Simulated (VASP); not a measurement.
# Rb4BaSe3 (Pmmm) in VASP: notebook

Rb4BaSe3 is run at these levels: PBE; tasks: single point.

Everything below comes from runs of VASP 6.6.1. Logs are shortened: lines on timing, memory, paths and dates and some standing lists are left out, and cuts for length are marked.

## (1) The cell of the first run

It takes space group Pmmm (No. 47, orthorhombic). The conventional cell has a = 4.243 Å, b = 4.267 Å, c = 19.024 Å, α = 90.00°, β = 90.00°, γ = 90.00°. Rb (site symmetry mm2) has 5 Rb at 3.32 to 4.27 Å and 4 Se at 3.44 Å within 4.4 Å. Rb (site symmetry mm2) has 4 Se at 3.42 Å and 1 Ba at 3.57 Å and 4 Rb at 4.24 to 4.27 Å within 4.5 Å. Within 4.7 Å of Ba (site symmetry mmm) lie 2 Rb at 3.57 Å and 8 Se at 3.58 Å and 4 Ba at 4.24 to 4.27 Å. Within 4.5 Å of Se (site symmetry mm2) lie 4 Rb at 3.42 Å and 4 Ba at 3.58 Å and 5 Se at 3.89 to 4.27 Å. Se (site symmetry mmm) has 8 Rb at 3.44 Å and 4 Se at 4.24 to 4.27 Å within 4.5 Å.

The cell was generated, and may not be a known phase.

## (2) Single point, PBE

INCAR

```
PREC = Accurate ; ENCUT = 500
EDIFF = 1E-6 ; ISMEAR = 0
SIGMA = 0.15 ; LREAL = F
LASPH = T ; NELM = 120
ALGO = Normal ; ISIF = 2
LWAVE = F ; LCHARG = F
GGA = PE ; NBANDS = 42
GGA_COMPAT = F
```

KPOINTS

```
regular mesh
0
Gamma
  3 3 1
```

POSCAR

```
Rb4BaSe3
1.0
    4.2670556376      0.0000000000      0.0000000000
    0.0000000000      4.2427856494      0.0000000000
    0.0000000000      0.0000000000     19.0237965228
Rb Ba Se
4 1 3
Direct
    0.0000000000      0.5000000000      0.0872483351
    0.5000000000      0.5000000000      0.3123991685
    0.0000000000      0.5000000000      0.9127516649
    0.5000000000      0.5000000000      0.6876008315
    0.5000000000      0.5000000000      0.5000000000
    0.0000000000      0.0000000000      0.6023083006
    0.0000000000      0.0000000000      0.3976916994
    0.5000000000      0.0000000000      0.0000000000
```

Potentials or basis: VASP PAW PBE potentials, release 64 (Rb_sv, Ba_sv, Se).

The run is started by

```bash
cat potpaw_PBE.64/Rb_sv/POTCAR potpaw_PBE.64/Ba_sv/POTCAR potpaw_PBE.64/Se/POTCAR > POTCAR
mpirun -np 1 vasp_std > vasp.out
```

OUTCAR:

```text
PREC = Accurate
   ENCUT = 500
   EDIFF = 1E-6
   ISMEAR = 0
   LREAL = F
   LASPH = T
   NELM = 120
   ISIF = 2
   GGA = PE

 ion  position               nearest neighbor table
   1  0.000  0.500  0.087-   3 3.32   8 3.44   8 3.44   8 3.44   8 3.44   2 4.79   2 4.79   3 5.39
                             3 5.39   3 5.41   3 5.41
   2  0.500  0.500  0.312-   7 3.42   7 3.42   7 3.42   7 3.42   5 3.57   1 4.79   1 4.79
   3  0.000  0.500  0.913-   1 3.32   8 3.44   8 3.44   8 3.44   8 3.44   4 4.79   4 4.79   1 5.39
                             1 5.39   1 5.41   1 5.41
   4  0.500  0.500  0.688-   6 3.42   6 3.42   6 3.42   6 3.42   5 3.57   3 4.79   3 4.79
   5  0.500  0.500  0.500-   2 3.57   4 3.57   6 3.58   7 3.58   6 3.58   7 3.58   6 3.58   7 3.58
                             6 3.58   7 3.58
   6  0.000  0.000  0.602-   4 3.42   4 3.42   4 3.42   4 3.42   5 3.58   5 3.58   5 3.58   5 3.58

   7  0.000  0.000  0.398-   2 3.42   2 3.42   2 3.42   2 3.42   5 3.58   5 3.58   5 3.58   5 3.58

   8  0.500  0.000  0.000-   1 3.44   3 3.44   1 3.44   3 3.44   1 3.44   3 3.44   1 3.44   3 3.44

  LATTYP: Found a simple orthorhombic cell.
 ALAT       =     4.2427856494
 B/A-ratio  =     1.0057202956
 C/A-ratio  =     4.4837986396

  Lattice vectors:

 A1 = (   0.0000000000,  -4.2427856494,   0.0000000000)
 A2 = (   4.2670556376,   0.0000000000,   0.0000000000)
 A3 = (   0.0000000000,   0.0000000000,  19.0237965228)

Analysis of symmetry for initial positions (statically):
=====================================================================
 Subroutine PRICEL returns:
 Original cell was already a primitive cell.

 Routine SETGRP: Setting up the symmetry group for a
 simple orthorhombic supercell.

 Subroutine GETGRP returns: Found  8 space group operations
 (whereof  8 operations were pure point group operations)
 out of a pool of  8 trial point group operations.

The static configuration has the point symmetry D_2h.

Analysis of symmetry for dynamics (positions and initial velocities):
=====================================================================
 Subroutine PRICEL returns:
 Original cell was already a primitive cell.

 Routine SETGRP: Setting up the symmetry group for a
 simple orthorhombic supercell.

 Subroutine GETGRP returns: Found  8 space group operations
 (whereof  8 operations were pure point group operations)
 out of a pool of  8 trial point group operations.

The dynamic configuration has the point symmetry D_2h.

 Subroutine INISYM returns: Found  8 space group operations
 (whereof  8 operations are pure point group operations),
 and found     1 'primitive' translations

----------------------------------------------------------------------------------------

                                     Primitive cell

  volume of cell :     344.4107

  direct lattice vectors                    reciprocal lattice vectors
     4.267055638  0.000000000  0.000000000     0.234353635  0.000000000  0.000000000
     0.000000000  4.242785649  0.000000000     0.000000000  0.235694207  0.000000000
     0.000000000  0.000000000 19.023796523     0.000000000  0.000000000  0.052565743

  length of vectors
     4.267055638  4.242785649 19.023796523     0.234353635  0.235694207  0.052565743

  position of ions in fractional coordinates (direct lattice)
     0.000000000  0.500000000  0.087248335
     0.500000000  0.500000000  0.312399169
     0.000000000  0.500000000  0.912751665
     0.500000000  0.500000000  0.687600831
     0.500000000  0.500000000  0.500000000
     0.000000000  0.000000000  0.602308301
     0.000000000  0.000000000  0.397691699
     0.500000000  0.000000000  0.000000000

  ion indices of the primitive-cell ions
   primitive index   ion index
                 1           1
                 2           2
                 3           3
                 4           4
                 5           5
                 6           6
                 7           7
                 8           8

----------------------------------------------------------------------------------------

 KPOINTS: regular mesh

Automatic generation of k-mesh.
 Grid dimensions read from file:
 generate k-points for:    3    3    1

 Generating k-lattice:

  Cartesian coordinates                     Fractional coordinates (reciprocal lattice)
     0.078117878  0.000000000  0.000000000     0.333333333  0.000000000  0.000000000
     0.000000000  0.078564736  0.000000000     0.000000000  0.333333333  0.000000000
     0.000000000  0.000000000  0.052565743     0.000000000  0.000000000  1.000000000

  Length of vectors
     0.078117878  0.078564736  0.052565743

  Shift w.r.t. Gamma in fractional coordinates (k-lattice)
     0.000000000  0.000000000  0.000000000

 Subroutine IBZKPT returns following result:
 ===========================================

 Found      4 irreducible k-points:

 Following reciprocal coordinates:
            Coordinates               Weight
  0.000000  0.000000  0.000000      1.000000
  0.333333  0.000000  0.000000      2.000000
  0.000000  0.333333  0.000000      2.000000
  0.333333  0.333333  0.000000      4.000000
   k-points           NKPTS =      4   k-points in BZ     NKDIM =      4   number of bands    NBANDS=     42
   number of dos      NEDOS =    301   number of ions     NIONS =      8
   total plane-waves  NPLWV = 143360
   dimension x,y,z NGX =    32 NGY =   32 NGZ =  140
   dimension x,y,z NGXF=    64 NGYF=   64 NGZF=  280
   ions per type =               4   1   3
   NGX,Y,Z   is equivalent  to a cutoff of  12.47, 12.54, 12.23 a.u.
   NGXF,Y,Z  is equivalent  to a cutoff of  24.93, 25.08, 24.47 a.u.
 SYSTEM =  unknown system
   PREC   = accura    normal or accurate (medium, high low for compatibility)
   ISTART =      0    job   : 0-new  1-cont  2-samecut
   ICHARG =      2    charge: 1-file 2-atom 10-const
   ISPIN  =      1    spin polarized calculation?
   LNONCOLLINEAR =      F non collinear calculations
   LSORBIT =      F    spin-orbit coupling
   LASPH  =      T    aspherical Exc in radial PAW
   ENCUT  =  500.0 eV  36.75 Ry    6.06 a.u.   7.78  7.74 34.68*2*pi/ulx,y,z
   NELM   =    120;   NELMIN=  2; NELMDL= -5     # of ELM steps
   EDIFF  = 0.1E-05   stopping-criterion for ELM
   LREAL  =      F    real-space projection
   EDIFFG = 0.1E-04   stopping-criterion for IOM
   NSW    =      0    number of steps for IOM
   IBRION =     -1    ionic relax: 0-MD 1-quasi-New 2-CG
   NFREE  =      0    steps in history (QN), initial steepest desc. (CG)
   ISIF   =      2    stress and relaxation
   ISYM   =      2    0-nonsym 1-usesym 2-fastsym
   POTIM  = 0.5000    time-step for ionic-motion
   TEBEG  =    0.0;   TEEND  =   0.0 temperature during run
   PSTRESS=    0.0 pullay stress
   NELECT =      64.0000    total number of electrons
   NUPDOWN=      -1.0000    fix difference up-down
   EMIN   =  10.00;   EMAX   =-10.00  energy-range for DOS
   EFERMI =   0.00;   METHOD = LEGACY
   ISMEAR =     0;   SIGMA  =   0.15  broadening in eV -4-tet -1-fermi 0-gaus
   EFERMI_NEDOS =   21; number of points for ismear=-14 and -15
   IALGO  =     38    algorithm
   IMIX   =      4    mixing-type and parameters
     AMIX     =   0.40;   BMIX     =  1.00
     AMIX_MAG =   1.60;   BMIX_MAG =  1.00
  volume/ion in A,a.u.               =      43.05       290.52
  Fermi-wavevector in a.u.,A,eV,Ry     =   0.934206  1.765393 11.874359  0.872741
  Thomas-Fermi vector in A             =   2.060987
   LORBIT       =      0    0 simple, 1 ext, 2 COOP (PROOUT), +10 PAW based schemes
   GGA     = PE    functional components
   LHFCALC =     F    Hartree Fock is set to
   AEXX    =    0.0000 exact exchange contribution
   IVDW    =     0    specifies the selected vdW correction
   LEPSILON=     F    determine dielectric tensor
   LRPA    =     F    only Hartree local field effects (RPA)
 non-spin polarized calculation
 Gauss-broadening in eV      SIGMA  =   0.15
  energy-cutoff  :      500.00
  volume of cell :      344.41
 maximum number of plane-waves:      8750
 NGX is ok and might be reduce to    32

 number of electron      63.9999996 magnetization

 Free energy of the ion-electron system (eV)
  ---------------------------------------------------
  ext. energy  EPLUGINS =         0.00000000
  ---------------------------------------------------
  free energy    TOTEN  =       -24.48851357 eV

  energy without entropy =      -24.45386255  energy(sigma->0) =      -24.47118806

 E-fermi :   0.9613     XC(G=0):  -7.2203

 val. band max:        0.9492906058   @ k =   0.0000   0.0000   0.0000
 cond. band min:       1.7876796250   @ k =   0.0000   0.0000   0.0000
 fundamental gap:      0.8383890192
 Fermi energy:         0.9613397335

 k-point     1 :       0.0000    0.0000    0.0000
  band No.  band energies     occupation
      1     -26.6905      2.00000
      2     -26.5087      2.00000
      3     -26.4330      2.00000
      4     -26.4246      2.00000
      5     -26.4178      2.00000
      6     -12.2727      2.00000
[... 34 lines left out ...]
     41       5.0642      0.00000
     42       5.1684      0.00000

 k-point     2 :       0.3333    0.0000    0.0000
  band No.  band energies     occupation
      1     -26.6725      2.00000
      2     -26.4983      2.00000
      3     -26.4230      2.00000
      4     -26.4148      2.00000
      5     -26.4087      2.00000
      6     -12.1341      2.00000
[... 34 lines left out ...]
     41       5.2695      0.00000
     42       5.2734      0.00000

 k-point     3 :       0.0000    0.3333    0.0000
  band No.  band energies     occupation
      1     -26.6713      2.00000
      2     -26.4977      2.00000
      3     -26.4225      2.00000
      4     -26.4141      2.00000
      5     -26.4079      2.00000
      6     -12.1321      2.00000
[... 34 lines left out ...]
     41       5.1999      0.00000
     42       5.2451      0.00000

 k-point     4 :       0.3333    0.3333    0.0000
  band No.  band energies     occupation
      1     -26.6541      2.00000
      2     -26.4878      2.00000
      3     -26.4129      2.00000
      4     -26.4047      2.00000
      5     -26.3991      2.00000
      6     -12.0597      2.00000
[... 34 lines left out ...]
     41       5.3016      0.00000
     42       5.6581      0.00000

------------------------ aborting loop because EDIFF is reached ----------------------------------------

  FORCE on cell =-STRESS in cart. coord.  units (eV):
  Direction    XX          YY          ZZ          XY          YZ          ZX
  --------------------------------------------------------------------------------------
  -------------------------------------------------------------------------------------
  Total        0.3159516      0.2187161      0.8886097      0.0000000      0.0000000      0.0000000
  in kB        1.4697876      1.0174540      4.1337579      0.0000000      0.0000000      0.0000000
  external PRESSURE =       2.2069998 kB  Pullay stress =       0.0000000 kB

 VOLUME and BASIS-vectors are now :
 -----------------------------------------------------------------------------
  energy-cutoff  :      500.00
  volume of cell :      344.41
      direct lattice vectors                 reciprocal lattice vectors
     4.267055638  0.000000000  0.000000000     0.234353635  0.000000000  0.000000000
     0.000000000  4.242785649  0.000000000     0.000000000  0.235694207  0.000000000
     0.000000000  0.000000000 19.023796523     0.000000000  0.000000000  0.052565743

 POSITION                                       TOTAL-FORCE (eV/Angst)
 -----------------------------------------------------------------------------------
      0.00000      2.12139      1.65979         0.000000      0.000000      0.024520
      2.13353      2.12139      5.94302         0.000000      0.000000     -0.050216
      0.00000      2.12139     17.36400         0.000000      0.000000     -0.024520
      2.13353      2.12139     13.08078        -0.000000      0.000000      0.050216
      2.13353      2.12139      9.51190         0.000000      0.000000      0.000000
      0.00000      0.00000     11.45819         0.000000     -0.000000      0.014763
      0.00000      0.00000      7.56561         0.000000      0.000000     -0.014763
      2.13353      0.00000      0.00000         0.000000      0.000000      0.000000
 -----------------------------------------------------------------------------------
    total drift:                                0.000000     -0.000000      0.000000

  FREE ENERGIE OF THE ION-ELECTRON SYSTEM (eV)
  ---------------------------------------------------
  free  energy   TOTEN  =       -24.4885135689 eV

  energy  without entropy=      -24.4538625479  energy(sigma->0) =      -24.47118806
```

Wall time 100 s (1 thread of Intel Xeon 8481C, shared host); peak memory 0.4 GiB.

What came out:

| Quantity | Value |
| --- | --- |
| Free energy | -24.4885 eV |
| Pressure | 0.2 GPa |
| Largest force | 0.050 eV/Å |
| Band gap on the k mesh | 0.10 eV |

Forces in eV/Å, atoms in the order of the input:
```
Rb   0.000  0.000  0.025
Rb   0.000  0.000 -0.050
Rb   0.000  0.000 -0.025
Rb   0.000  0.000  0.050
Ba   0.000  0.000  0.000
Se   0.000  0.000  0.015
Se   0.000  0.000 -0.015
Se   0.000  0.000  0.000
```

Stress tensor (GPa, compression positive):
```
0.15 0.00 0.00
0.00 0.10 0.00
0.00 0.00 0.41
```

Levels at points of the mesh, in eV from the valence-band top:
| k point | band 30 | band 31 | band 32 | band 33 | band 34 | band 35 |
| --- | --- | --- | --- | --- | --- | --- |
| (0.00, 0.00, 0.00) | -0.08 | -0.03 | 0.00 | 0.10 | 0.94 | 1.94 |

Caveat: the k points lie up to 0.49 Å⁻¹ apart; the smearing spreads over this small gap; semilocal functionals underestimate gaps, and a narrow one can read as zero; spin-orbit coupling is left out, which moves the levels of the heavy elements.

## (3) Single point, PBE

This run uses another cell than the first one, of 43.51 Å³/atom.

INCAR

```
SYSTEM = Rb4BaSe3
  ALGO = Normal
  EDIFF = 1E-6
  ENCUT = 500
  GGA = PE
  GGA_COMPAT = .False.
  ISIF = 2
  ISMEAR = 0
  LASPH = .True.
  LCHARG = .False.
  LREAL = .False.
  LWAVE = .False.
  NBANDS = 42
  NELM = 120
  PREC = Accurate
  SIGMA = 0.15
```

KPOINTS

```
k-points
0
Gamma
  3 2 2
  0 0 0
```

POSCAR

```
Rb4BaSe3
1.0
    5.2066099365      0.0000000000      0.0000000000
    0.0000000000      6.7405188506      0.0000000000
    0.0000000000      0.0000000000      9.9181102105
Rb Ba Se
4 1 3
Direct
    0.0000000000      0.5000000000      0.5000000000
    0.5000000000      0.0000000000      0.6848426264
    0.0000000000      0.5000000000      0.0000000000
    0.5000000000      0.0000000000      0.3151573736
    0.0000000000      0.0000000000      0.0000000000
    0.5000000000      0.5000000000      0.2018159643
    0.0000000000      0.0000000000      0.5000000000
    0.5000000000      0.5000000000      0.7981840357
```

Potentials or basis: VASP PAW PBE potentials, release 64 (Rb_sv, Ba_sv, Se).

The run is started by

```bash
cat potpaw_PBE.64/Rb_sv/POTCAR potpaw_PBE.64/Ba_sv/POTCAR potpaw_PBE.64/Se/POTCAR > POTCAR
mpirun -np 1 vasp_std > vasp.out
```

OUTCAR:

```text
SYSTEM = Rb4BaSe3
   EDIFF = 1E-6
   ENCUT = 500
   GGA = PE
   ISIF = 2
   ISMEAR = 0
   LASPH = .True.
   LREAL = .False.
   NELM = 120
   PREC = Accurate

 ion  position               nearest neighbor table
   1  0.000  0.500  0.500-   7 3.37   7 3.37   8 3.94   6 3.94   6 3.94   8 3.94   4 4.64   4 4.64
                             2 4.64   4 4.64   2 4.64   2 4.64   2 4.64   4 4.64   3 4.96   3 4.96
   2  0.500  0.000  0.685-   7 3.18   7 3.18   8 3.55   8 3.55   4 3.67   5 4.07   5 4.07   1 4.64
                             1 4.64   1 4.64   1 4.64   3 5.28   3 5.28   3 5.28   3 5.28
   3  0.000  0.500  0.000-   6 3.28   8 3.28   6 3.28   8 3.28   5 3.37   5 3.37   1 4.96   1 4.96
[... 564 lines left out ...]
  external PRESSURE =       3.0708346 kB  Pullay stress =       0.0000000 kB

 VOLUME and BASIS-vectors are now :
 -----------------------------------------------------------------------------
  energy-cutoff  :      500.00
  volume of cell :      348.08
      direct lattice vectors                 reciprocal lattice vectors
     5.206609936  0.000000000  0.000000000     0.192063552  0.000000000  0.000000000
     0.000000000  6.740518851  0.000000000     0.000000000  0.148356532  0.000000000
     0.000000000  0.000000000  9.918110211     0.000000000  0.000000000  0.100825659

 POSITION                                       TOTAL-FORCE (eV/Angst)
 -----------------------------------------------------------------------------------
      0.00000      3.37026      4.95906        -0.000000      0.000000      0.000000
      2.60330      0.00000      6.79234         0.000000      0.000000     -0.001457
      0.00000      3.37026      0.00000        -0.000000      0.000000      0.000000
      2.60330      0.00000      3.12577        -0.000000      0.000000      0.001457
      0.00000      0.00000      0.00000        -0.000000      0.000000      0.000000
      2.60330      3.37026      2.00163        -0.000000      0.000000     -0.006085
      0.00000      0.00000      4.95906        -0.000000      0.000000      0.000000
      2.60330      3.37026      7.91648        -0.000000      0.000000      0.006085
 -----------------------------------------------------------------------------------
    total drift:                                0.000000      0.000000     -0.000000

  FREE ENERGIE OF THE ION-ELECTRON SYSTEM (eV)
  ---------------------------------------------------
  free  energy   TOTEN  =       -20.7997856350 eV

  energy  without entropy=      -20.7551149033  energy(sigma->0) =      -20.77745027
```

Run time: 3.4 min. Hardware: 1 thread of Intel Xeon 8481C, shared host; peak memory 0.43 GiB.

Results:

```
Free energy            : -20.7998 eV
Pressure               : 0.3 GPa
Largest force          : 0.006 eV/Å
Band gap on the k mesh : zero (bands 32 and 33 overlap by 0.02 eV)
```

Forces in eV/Å, atoms in the order of the input:
```
Rb   0.000  0.000  0.000
Rb   0.000  0.000 -0.001
Rb   0.000  0.000  0.000
Rb   0.000  0.000  0.001
Ba   0.000  0.000  0.000
Se   0.000  0.000 -0.006
Se   0.000  0.000  0.000
Se   0.000  0.000  0.006
```

Stress tensor (GPa, compression positive):
```
 0.44  0.00  0.00
 0.00 -0.10  0.00
 0.00  0.00  0.58
```

Levels at points of the mesh, in eV from the Fermi level:
| k point | band 28 | band 29 | band 30 | band 31 | band 32 | band 33 | band 34 | band 35 | band 36 | band 37 |
| --- | --- | --- | --- | --- | --- | --- | --- | --- | --- | --- |
| (0.00, 0.00, 0.00) | -0.78 | -0.47 | -0.36 | -0.32 | -0.19 | -0.03 | 0.43 | 0.89 | 1.09 | 1.31 |
| (0.00, 0.50, 0.00) | -0.68 | -0.63 | -0.50 | -0.43 | 0.00 | 0.25 | 1.00 | 1.10 | 1.38 | 1.73 |
| (0.00, 0.00, 0.50) | -0.75 | -0.48 | -0.39 | -0.36 | -0.18 | -0.01 | 0.51 | 1.09 | 1.31 | 1.45 |
| (0.00, 0.50, 0.50) | -0.88 | -0.72 | -0.52 | -0.47 | -0.12 | 0.29 | 1.11 | 1.43 | 1.57 | 1.72 |

Caveat: the k points lie up to 0.47 Å⁻¹ apart; semilocal functionals underestimate gaps, and a narrow one can read as zero; spin-orbit coupling is left out, which moves the levels of the heavy elements.

The gap in the log of VASP goes by the Fermi energy; the results here count the filled bands.